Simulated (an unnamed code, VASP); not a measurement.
# Zn: VASP beside the unnamed code

Contents of INCAR:

```
SYSTEM = Zn
PREC     = Accurate       ! precision mode
ENCUT    = 520            ! plane-wave cutoff, eV
EDIFF    = 1E-6           ! SCF threshold, eV
ISMEAR   = -1             ! smearing method
SIGMA    = 0.05           ! smearing width, eV
LREAL    = .FALSE.        ! projectors in reciprocal space
LASPH    = .TRUE.         ! aspherical terms in the spheres
NELM     = 60             ! most SCF steps
ALGO     = Normal         ! electronic algorithm
ISIF     = 2              ! what is computed and relaxed
LWAVE    = .FALSE.        ! write WAVECAR
LCHARG   = .FALSE.        ! write CHGCAR
GGA      = PE             ! functional
NBANDS   = 19             ! bands
```

KPOINTS

```
Automatic mesh
0
G
  13 13 6
  0 0 0
```

POSCAR

```
Zn
1.0
    2.6700000000      0.0000000000      0.0000000000
   -1.3350000000      2.3122878281      0.0000000000
    0.0000000000      0.0000000000      4.9660000000
Zn
2
Direct
    0.3133333333      0.6566666667      0.2350000000
    0.6866666667      0.3433333333      0.7650000000
```

Input for the unnamed code:

```yaml
crystal:
  lattice:
    - [2.67, 0.0, 0.0]
    - [-1.335, 2.3122878281, 0.0]
    - [0.0, 0.0, 4.966]
  atoms:
    - { symbol: Zn, position: [0.3133333333, 0.6566666667, 0.235] }
    - { symbol: Zn, position: [0.6866666667, 0.3433333333, 0.765] }
kpoints:
  mp_grid: { grid: [13, 13, 6] }
scf:
  occupations: { method: fermi_dirac, width: 0.05 }
hamiltonian:
  xc: pbe
  pseudopotentials: { kind: all_electron, lapw: { basis_error: 0.001 } }
output:
  forces: true
  stress: true
  eigenvalues: true
  populations: true
```

Change from the starting cell: shortest bond scaled by 0.94, LAPW.

Alike in both runs: task single point; functional PBE; k mesh 13 × 13 × 6; occupations fermi-dirac, width 0.05 eV; no spin polarisation.

|  | VASP | unnamed code |
| --- | --- | --- |
| version | VASP 6.6.1 | unnamed code |
| potentials or method | VASP PAW PBE potentials, release 64 (Zn), cutoff 520 eV | all-electron LAPW, scalar-relativistic |

The unnamed code gave:

| Property | Result |
| --- | --- |
| pressure (GPa) | -0.3 |
| traceless stress, the component that is largest in VASP (GPa) | 0.82 |
| rms of the force components (eV/Å) | 0.182 |

Problem. What did VASP give for the same quantities?

Solution. Pressure (GPa): 0.0; traceless stress, the component that is largest in VASP (GPa): 0.71; rms of the force components (eV/Å): 0.186.

Atom by atom the forces differ by 0.004 eV/Å (rms over components). The unnamed code ran all-electron here, and VASP with PAW potentials.

Cost of the runs:

|  | VASP | unnamed code |
| --- | --- | --- |
| wall time | not given | 29 s |
| run on | 1 core | 1 thread |
| processor | Intel Xeon 8259CL | Intel Xeon 6975P-C (Granite Rapids) |
| launch command | `mpirun -np 1 vasp_std > vasp.out` | `dft run input.yaml --threads 1 --pin off --max-ram 2048MiB --backend cpu --events-out ev --progress --plain --runs-dir out` |

Each time is that of a single run on a host shared with other jobs, which can slow it. A run may also have computed things that aren't shown. The unnamed code was a development build.
